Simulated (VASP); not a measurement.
# Ge2Rh (P6/mmm) in VASP: a series of runs

Runs on Ge2Rh. Level: PBE. Tasks: single point, relaxation of cell and atoms.

Program: VASP 6.6.1. These are calculated values, not measurements. Logs are shortened: lines on timing, memory, paths and dates and some standing lists are left out, and cuts for length are marked.

## (1) The cell of the first run

The structure is hexagonal, space group P6/mmm (No. 191). Conventional cell: a = 4.587 Å, b = 4.587 Å, c = 2.679 Å, α = 90.00°, β = 90.00°, γ = 120.00°. Ge (site symmetry -6m2) has 5 Ge at 2.65 to 2.68 Å and 6 Rh at 2.97 Å within 3.5 Å. Within 3.5 Å of Rh (site symmetry 6/mmm) lie 2 Rh at 2.68 Å and 12 Ge at 2.97 Å.

## (2) Single point, PBE

Input file INCAR:

```
SYSTEM = Ge2Rh
PREC = Accurate
ENCUT = 500
EDIFF = 1E-6
ISMEAR = 0
SIGMA = 0.1
LREAL = .FALSE.
LASPH = .TRUE.
NELM = 120
ALGO = Normal
ISIF = 2
LWAVE = .FALSE.
LCHARG = .TRUE.
GGA = PE
LELF = .TRUE.
LVHAR = .TRUE.
NBANDS = 28
GGA_COMPAT = .FALSE.
```

Input file KPOINTS:

```
regular mesh
0
G
  6 6 4
  0 0 0
```

Input file POSCAR:

```
Ge2Rh
1.0
    4.5868107701      0.0000000000      0.0000000000
   -2.2934053850      3.9722946493      0.0000000000
    0.0000000000      0.0000000000      2.6793717836
Ge Rh
2 1
Direct
    0.3333333333      0.6666666667      0.5000000000
    0.6666666667      0.3333333333      0.5000000000
    0.0000000000      0.0000000000      0.0000000000
```

Potentials or basis: VASP PAW PBE potentials, release 64 (Ge_d, Rh_pv).

Command:

```bash
$ cat potpaw_PBE.64/Ge_d/POTCAR potpaw_PBE.64/Rh_pv/POTCAR > POTCAR
$ mpirun -np 1 vasp_std > vasp.out
```

OUTCAR:

```text
SYSTEM = Ge2Rh
   PREC = Accurate
   ENCUT = 500
   EDIFF = 1E-6
   ISMEAR = 0
   LREAL = .FALSE.
   LASPH = .TRUE.
   NELM = 120
   ISIF = 2
   GGA = PE

 ion  position               nearest neighbor table
   1  0.333  0.667  0.500-   2 2.65   2 2.65   2 2.65   3 2.97   3 2.97   3 2.97   3 2.97   3 2.97
                             3 2.97
   2  0.667  0.333  0.500-   1 2.65   1 2.65   1 2.65   3 2.97   3 2.97   3 2.97   3 2.97   3 2.97
                             3 2.97
   3  0.000  0.000  0.000-   1 2.97   2 2.97   1 2.97   2 2.97   2 2.97   2 2.97   1 2.97   1 2.97
                             2 2.97   2 2.97   1 2.97   1 2.97

  LATTYP: Found a hexagonal cell.
 ALAT       =     4.5868107701
 C/A-ratio  =     0.5841470071

  Lattice vectors:

 A1 = (   4.5868107701,   0.0000000000,   0.0000000000)
 A2 = (  -2.2934053850,   3.9722946493,   0.0000000000)
 A3 = (   0.0000000000,   0.0000000000,   2.6793717836)

Analysis of symmetry for initial positions (statically):
=====================================================================
 Subroutine PRICEL returns:
 Original cell was already a primitive cell.

 Routine SETGRP: Setting up the symmetry group for a
 hexagonal supercell.

 Subroutine GETGRP returns: Found 24 space group operations
 (whereof 24 operations were pure point group operations)
 out of a pool of 24 trial point group operations.

The static configuration has the point symmetry D_6h.

Analysis of symmetry for dynamics (positions and initial velocities):
=====================================================================
 Subroutine PRICEL returns:
 Original cell was already a primitive cell.

 Routine SETGRP: Setting up the symmetry group for a
 hexagonal supercell.

 Subroutine GETGRP returns: Found 24 space group operations
 (whereof 24 operations were pure point group operations)
 out of a pool of 24 trial point group operations.

The dynamic configuration has the point symmetry D_6h.

 Subroutine INISYM returns: Found 24 space group operations
 (whereof 24 operations are pure point group operations),
 and found     1 'primitive' translations

----------------------------------------------------------------------------------------

                                     Primitive cell

  volume of cell :      48.8186

  direct lattice vectors                    reciprocal lattice vectors
     4.586810770  0.000000000  0.000000000     0.218016406  0.125871831  0.000000000
    -2.293405385  3.972294649  0.000000000     0.000000000  0.251743662  0.000000000
     0.000000000  0.000000000  2.679371784     0.000000000  0.000000000  0.373221815

  length of vectors
     4.586810770  4.586810770  2.679371784     0.251743662  0.251743662  0.373221815

  position of ions in fractional coordinates (direct lattice)
     0.333333333  0.666666667  0.500000000
     0.666666667  0.333333333  0.500000000
     0.000000000  0.000000000  0.000000000

  ion indices of the primitive-cell ions
   primitive index   ion index
                 1           1
                 2           2
                 3           3

----------------------------------------------------------------------------------------

 KPOINTS: regular mesh

Automatic generation of k-mesh.
 Grid dimensions read from file:
 generate k-points for:    6    6    4

 Generating k-lattice:

  Cartesian coordinates                     Fractional coordinates (reciprocal lattice)
     0.036336068  0.020978638  0.000000000     0.166666667  0.000000000  0.000000000
     0.000000000  0.041957277  0.000000000     0.000000000  0.166666667  0.000000000
     0.000000000  0.000000000  0.093305454     0.000000000  0.000000000  0.250000000

  Length of vectors
     0.041957277  0.041957277  0.093305454

  Shift w.r.t. Gamma in fractional coordinates (k-lattice)
     0.000000000  0.000000000  0.000000000

 Subroutine IBZKPT returns following result:
 ===========================================

 Found     21 irreducible k-points:

 Following reciprocal coordinates:
            Coordinates               Weight
  0.000000  0.000000  0.000000      1.000000
  0.166667  0.000000  0.000000      6.000000
  0.333333  0.000000  0.000000      6.000000
  0.500000  0.000000  0.000000      3.000000
  0.166667  0.166667  0.000000      6.000000
  0.333333  0.166667  0.000000     12.000000
[... 13 lines left out ...]
  0.333333  0.166667  0.500000     12.000000
  0.333333  0.333333  0.500000      2.000000
   k-points           NKPTS =     21   k-points in BZ     NKDIM =     21   number of bands    NBANDS=     28
   number of dos      NEDOS =    301   number of ions     NIONS =      3
   total plane-waves  NPLWV =  25920
   dimension x,y,z NGX =    36 NGY =   36 NGZ =   20
   dimension x,y,z NGXF=    72 NGYF=   72 NGZF=   40
   ions per type =               2   1
   NGX,Y,Z   is equivalent  to a cutoff of  13.05, 13.05, 12.41 a.u.
   NGXF,Y,Z  is equivalent  to a cutoff of  26.10, 26.10, 24.82 a.u.
 SYSTEM =  Ge2Rh
   PREC   = accura    normal or accurate (medium, high low for compatibility)
   ISTART =      0    job   : 0-new  1-cont  2-samecut
   ICHARG =      2    charge: 1-file 2-atom 10-const
   ISPIN  =      1    spin polarized calculation?
   LNONCOLLINEAR =      F non collinear calculations
   LSORBIT =      F    spin-orbit coupling
   LASPH  =      T    aspherical Exc in radial PAW
   ENCUT  =  500.0 eV  36.75 Ry    6.06 a.u.   8.36  8.36  4.89*2*pi/ulx,y,z
   NELM   =    120;   NELMIN=  2; NELMDL= -5     # of ELM steps
   EDIFF  = 0.1E-05   stopping-criterion for ELM
   LREAL  =      F    real-space projection
   EDIFFG = 0.1E-04   stopping-criterion for IOM
   NSW    =      0    number of steps for IOM
   IBRION =     -1    ionic relax: 0-MD 1-quasi-New 2-CG
   NFREE  =      0    steps in history (QN), initial steepest desc. (CG)
   ISIF   =      2    stress and relaxation
   ISYM   =      2    0-nonsym 1-usesym 2-fastsym
   POTIM  = 0.5000    time-step for ionic-motion
   TEBEG  =    0.0;   TEEND  =   0.0 temperature during run
   PSTRESS=    0.0 pullay stress
   NELECT =      43.0000    total number of electrons
   NUPDOWN=      -1.0000    fix difference up-down
   EMIN   =  10.00;   EMAX   =-10.00  energy-range for DOS
   EFERMI =   0.00;   METHOD = LEGACY
   ISMEAR =     0;   SIGMA  =   0.10  broadening in eV -4-tet -1-fermi 0-gaus
   EFERMI_NEDOS =   21; number of points for ismear=-14 and -15
   IALGO  =     38    algorithm
   IMIX   =      4    mixing-type and parameters
     AMIX     =   0.40;   BMIX     =  1.00
     AMIX_MAG =   1.60;   BMIX_MAG =  1.00
  volume/ion in A,a.u.               =      16.27       109.81
  Fermi-wavevector in a.u.,A,eV,Ry     =   1.569288  2.965524 33.506575  2.462664
  Thomas-Fermi vector in A             =   2.671192
   LORBIT       =      0    0 simple, 1 ext, 2 COOP (PROOUT), +10 PAW based schemes
   GGA     = PE    functional components
   LHFCALC =     F    Hartree Fock is set to
   AEXX    =    0.0000 exact exchange contribution
   IVDW    =     0    specifies the selected vdW correction
   LEPSILON=     F    determine dielectric tensor
   LRPA    =     F    only Hartree local field effects (RPA)
 non-spin polarized calculation
 Gauss-broadening in eV      SIGMA  =   0.10
  energy-cutoff  :      500.00
  volume of cell :       48.82
 maximum number of plane-waves:      1263
 NGX is ok and might be reduce to    36

 number of electron      42.9999989 magnetization

 Free energy of the ion-electron system (eV)
  ---------------------------------------------------
  ext. energy  EPLUGINS =         0.00000000
  ---------------------------------------------------
  free energy    TOTEN  =       -15.60122359 eV

  energy without entropy =      -15.58873974  energy(sigma->0) =      -15.59498167

 E-fermi :   8.8339     XC(G=0): -12.3320

 val. band max:        8.7924995107   @ k =   0.1667   0.0000   0.2500
 cond. band min:       8.8484396752   @ k =   0.1667   0.1667   0.5000
 fundamental gap:      0.0559401644
 Fermi energy:         8.8338872575

 k-point     1 :       0.0000    0.0000    0.0000
  band No.  band energies     occupation
      1     -37.0163      2.00000
      2     -37.0163      2.00000
      3     -36.8358      2.00000
      4     -16.3442      2.00000
      5     -16.2494      2.00000
      6     -16.2137      2.00000
[... 20 lines left out ...]
     27      19.9299      0.00000
     28      20.4583      0.00000

 k-point     2 :       0.1667    0.0000    0.0000
  band No.  band energies     occupation
      1     -37.0166      2.00000
      2     -37.0164      2.00000
      3     -36.8358      2.00000
      4     -16.3410      2.00000
      5     -16.2656      2.00000
      6     -16.2295      2.00000
[... 20 lines left out ...]
     27      19.5143      0.00000
     28      19.9085      0.00000

 k-point     3 :       0.3333    0.0000    0.0000
  band No.  band energies     occupation
      1     -37.0171      2.00000
      2     -37.0165      2.00000
      3     -36.8358      2.00000
      4     -16.3322      2.00000
      5     -16.2922      2.00000
      6     -16.2510      2.00000
[... 20 lines left out ...]
     27      17.3374      0.00000
     28      18.3622      0.00000

 k-point     4 :       0.5000    0.0000    0.0000
  band No.  band energies     occupation
      1     -37.0174      2.00000
      2     -37.0166      2.00000
      3     -36.8358      2.00000
      4     -16.3222      2.00000
      5     -16.3092      2.00000
      6     -16.2596      2.00000
[... 20 lines left out ...]
     27      17.2370      0.00000
     28      17.9906      0.00000

 k-point     5 :       0.1667    0.1667    0.0000
  band No.  band energies     occupation
      1     -37.0170      2.00000
      2     -37.0165      2.00000
      3     -36.8358      2.00000
      4     -16.3350      2.00000
      5     -16.2837      2.00000
      6     -16.2532      2.00000
[... 20 lines left out ...]
     27      17.2944      0.00000
     28      19.1602      0.00000

 k-point     6 :       0.3333    0.1667    0.0000
  band No.  band energies     occupation
      1     -37.0173      2.00000
      2     -37.0167      2.00000
      3     -36.8358      2.00000
      4     -16.3242      2.00000
      5     -16.3036      2.00000
      6     -16.2717      2.00000
[... 370 lines left out ...]
      5     -16.2472      2.00000
      6     -16.2405      2.00000
[... 20 lines left out ...]
     27      15.9350      0.00000
     28      16.3393      0.00000

 k-point    19 :       0.1667    0.1667    0.5000
  band No.  band energies     occupation
      1     -37.2438      2.00000
      2     -36.9741      2.00000
      3     -36.9739      2.00000
      4     -16.2469      2.00000
      5     -16.2421      2.00000
      6     -16.2309      2.00000
[... 20 lines left out ...]
     27      14.3683      0.00000
     28      15.9795      0.00000

 k-point    20 :       0.3333    0.1667    0.5000
  band No.  band energies     occupation
      1     -37.2437      2.00000
      2     -36.9743      2.00000
      3     -36.9740      2.00000
      4     -16.2602      2.00000
      5     -16.2505      2.00000
      6     -16.2206      2.00000
[... 20 lines left out ...]
     27      14.9401      0.00000
     28      16.8405      0.00000

 k-point    21 :       0.3333    0.3333    0.5000
  band No.  band energies     occupation
      1     -37.2437      2.00000
      2     -36.9742      2.00000
      3     -36.9742      2.00000
      4     -16.2695      2.00000
      5     -16.2534      2.00000
      6     -16.2050      2.00000
[... 20 lines left out ...]
     27      14.9614      0.00000
     28      17.0667      0.00000

------------------------ aborting loop because EDIFF is reached ----------------------------------------

  FORCE on cell =-STRESS in cart. coord.  units (eV):
  Direction    XX          YY          ZZ          XY          YZ          ZX
  --------------------------------------------------------------------------------------
  -------------------------------------------------------------------------------------
  Total       -0.0411660     -0.0411660     -0.1112700     -0.0000000      0.0000000     -0.0000000
  in kB       -1.3510275     -1.3510275     -3.6517692     -0.0000000      0.0000000     -0.0000000
  external PRESSURE =      -2.1179414 kB  Pullay stress =       0.0000000 kB

 VOLUME and BASIS-vectors are now :
 -----------------------------------------------------------------------------
  energy-cutoff  :      500.00
  volume of cell :       48.82
      direct lattice vectors                 reciprocal lattice vectors
     4.586810770  0.000000000  0.000000000     0.218016406  0.125871831  0.000000000
    -2.293405385  3.972294649  0.000000000     0.000000000  0.251743662  0.000000000
     0.000000000  0.000000000  2.679371784     0.000000000  0.000000000  0.373221815

 POSITION                                       TOTAL-FORCE (eV/Angst)
 -----------------------------------------------------------------------------------
     -0.00000      2.64820      1.33969         0.000000      0.000000      0.000000
      2.29341      1.32410      1.33969         0.000000      0.000000     -0.000000
      0.00000      0.00000      0.00000        -0.000000      0.000000     -0.000000
 -----------------------------------------------------------------------------------
    total drift:                                0.000000      0.000000     -0.000000

  FREE ENERGIE OF THE ION-ELECTRON SYSTEM (eV)
  ---------------------------------------------------
  free  energy   TOTEN  =       -15.6012235946 eV

  energy  without entropy=      -15.5887397418  energy(sigma->0) =      -15.59498167
```

It took 25 s on 1 thread of Intel Xeon 8481C, shared host; peak memory 0.18 GiB.

Results:

```yaml
Free_energy: -15.6012 eV
Pressure: -0.2 GPa
Band_gap_on_the_k_mesh: zero (an odd number of electrons rules out a gap without spin polarisation)
```

Caveat: the k points lie up to 0.59 Å⁻¹ apart, too coarse for converged energies and pressures of a metal; an odd number of electrons without spin polarisation forces a metal; a magnetic or distorted state may lie lower.

## (3) Relaxation of cell and atoms, PBE

This run uses another cell than the first one, of 15.10 Å³/atom.

Input file INCAR:

```
SYSTEM = Ge2Rh
PREC     = Accurate       ! precision mode
ENCUT    = 500            ! plane-wave cutoff, eV
EDIFF    = 1E-7           ! SCF threshold, eV
ISMEAR   = 0              ! smearing method
SIGMA    = 0.1            ! smearing width, eV
LREAL    = .False.        ! projectors in reciprocal space
LASPH    = .True.         ! aspherical terms in the spheres
NELM     = 120            ! most SCF steps
ALGO     = Normal         ! electronic algorithm
ISIF     = 3              ! what is computed and relaxed
LWAVE    = .False.        ! write WAVECAR
LCHARG   = .False.        ! write CHGCAR
GGA      = PE             ! functional
IBRION   = 2              ! ionic algorithm
NSW      = 90             ! ionic steps
EDIFFG   = -0.04          ! ionic threshold
GGA_COMPAT= .False.      
NELMIN   = 4
```

Input file KPOINTS:

```
regular mesh
0
Gamma
  6 6 4
  0 0 0
```

Input file POSCAR:

```
Ge2Rh
1.0
    3.6455405435      0.0000000000      0.0000000000
   -1.8227702717      3.1571307212      0.0000000000
    0.0000000000      0.0000000000      3.9362148725
Ge Rh
2 1
Direct
    0.3333333333      0.6666666667      0.5000000000
    0.6666666667      0.3333333333      0.5000000000
    0.0000000000      0.0000000000      0.0000000000
```

Potentials or basis: VASP PAW PBE potentials, release 64 (Ge_d, Rh_pv).

Command:

```bash
$ cat potpaw_PBE.64/Ge_d/POTCAR potpaw_PBE.64/Rh_pv/POTCAR > POTCAR
$ mpirun -np 1 vasp_std > vasp.out
```

Run time: 4.9 min. Hardware: 1 thread of Intel Xeon 8481C, shared host; peak memory 0.18 GiB.

It converged, with:

| Property | Result |
| --- | --- |
| Free energy | -15.5476 eV |
| Relaxed volume | 16.19 Å³/atom |
| Relaxed cell | a = 4.573 Å, b = 4.573 Å, c = 2.682 Å, α = 90.00°, β = 90.00°, γ = 120.00° |
| Space group after relaxing (to 0.1 Å) | P6/mmm (No. 191) |
| Energy gained by relaxing | 997.3 meV/atom |
| Ionic steps | 11 |
| Pressure after relaxing | 0.1 GPa |
| Band gap on the k mesh | zero (an odd number of electrons rules out a gap without spin polarisation) |

Stress tensor (GPa, compression positive):
```
 0.13  0.00  0.00
 0.00  0.13  0.00
 0.00  0.00 -0.08
```

The path:
| step | energy change (eV) | largest force (eV/Å) | pressure (GPa) | volume (Å³) |
| --- | --- | --- | --- | --- |
| 1 | 0.0000 | 0.0000 | 37.77 | 45.30 |
| 2 | -1.0034 | 0.0000 | -13.71 | 71.77 |
| 3 | -1.6567 | 0.0000 | -4.71 | 58.31 |
| 4 | -2.0410 | 0.0000 | -3.91 | 55.44 |
| 5 | -2.8750 | 0.0000 | 8.82 | 45.51 |
| 6 | -2.9780 | 0.0000 | 2.36 | 47.87 |
| 7 | -2.9813 | 0.0000 | 3.01 | 47.49 |
| 8 | -2.9818 | 0.0000 | 2.72 | 47.62 |
| 9 | -2.9878 | 0.0000 | -0.47 | 48.74 |
| 10 | -2.9906 | 0.0000 | 0.64 | 48.32 |
| 11 | -2.9918 | 0.0000 | 0.06 | 48.57 |

Final structure:
```xyz
3
Lattice="4.5733 0.0000 0.0000 -2.2866 3.9606 0.0000 0.0000 0.0000 2.6818" Properties=species:S:1:pos:R:3 pbc="T T T"
Ge    0.0000    2.6404    1.3409
Ge    2.2866    1.3202    1.3409
Rh    0.0000    0.0000    0.0000
```

Levels at points of the mesh, in eV from the Fermi level:
| k point | band 18 | band 19 | band 20 | band 21 | band 22 | band 23 | band 24 | band 25 |
| --- | --- | --- | --- | --- | --- | --- | --- | --- |
| (0.00, 0.00, 0.00) | -3.92 | -0.59 | -0.59 | -0.41 | -0.41 | 0.90 | 0.90 | 3.23 |
| (0.50, 0.00, 0.00) | -3.15 | -2.50 | -0.55 | -0.48 | -0.43 | 3.46 | 5.74 | 6.52 |
| (0.00, 0.00, 0.50) | -1.99 | -1.99 | -1.59 | -0.87 | -0.64 | -0.64 | 1.15 | 6.51 |
| (0.50, 0.00, 0.50) | -4.53 | -1.53 | -1.35 | -1.21 | 0.44 | 0.87 | 1.09 | 3.58 |

Caveat: the k points lie up to 0.59 Å⁻¹ apart in the final cell, too coarse for converged energies and pressures of a metal; a cell axis changed by over 15 % at a fixed basis, so the end point is rough; an odd number of electrons without spin polarisation forces a metal; a magnetic or distorted state may lie lower.

The gap in the log of VASP goes by the Fermi energy; the results here count the filled bands.